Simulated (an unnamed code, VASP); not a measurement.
# Two plane-wave programs on ZrOs

```xyz
2
Lattice="0.0000 2.4879 2.4879 2.4879 0.0000 2.4879 2.4879 2.4879 0.0000" Properties=species:S:1:pos:R:3 pbc="T T T"
Zr    0.0000    0.0000    0.0000
Os    2.4879    2.4879    2.4879
```

Alike in both runs: task single point; functional r2SCAN; k mesh 6 × 6 × 6; collinear spin.

|  | VASP | unnamed code |
| --- | --- | --- |
| version | VASP 6.6.1 | unnamed code |
| potentials or method | VASP PAW PBE potentials, release 64 (Zr_sv, Os) | PAW plane waves |
| plane-wave cutoff (eV) | 660 | 500 |
| occupations | fermi-dirac, width 0.1 eV | fermi-dirac |
| valence electrons in the cell | 20 | 28 |

|  | VASP | unnamed code | unnamed code less VASP |
| --- | --- | --- | --- |
| gap on the k mesh at the Fermi level (eV) | none | none | - |
| pressure (GPa) | 66.7 | 63.6 | -3.01 |
| net moment per atom (μB) | 0.00 | 0.00 | 0.000 |

VASP's potentials were made for PBE, not for r2SCAN. A gap of «none» marks a metal or a gap that the smearing closes. Both programs put the cell under a high pressure, so it lies far from rest at this level. VASP's potentials hold 20 valence electrons a cell and the unnamed code's 28, so a difference there can come from the potentials and not from the codes. The unnamed code's warnings: seeded moment not kept, stability check not made.

The k mesh is coarse, so the values compare programs but aren't converged. Neither program's run includes spin-orbit coupling.

How long it took:

|  | VASP | unnamed code |
| --- | --- | --- |
| wall time | not given | 7 s |
| run on | 1 core | 1 thread |
| processor | Intel Xeon (Emerald Rapids) | Arm Neoverse V2 |
| launch command | `mpirun -np 1 vasp_std > vasp.out` | `dft run input.yaml --threads 1 --pin off --max-ram 2560MiB --backend cpu --events-out ev --progress --plain --runs-dir out` |

Each run was timed once on a host shared with other jobs, which can slow it. A time includes anything else that the run computed. The unnamed code was a development build. These times show the scale of the cost.
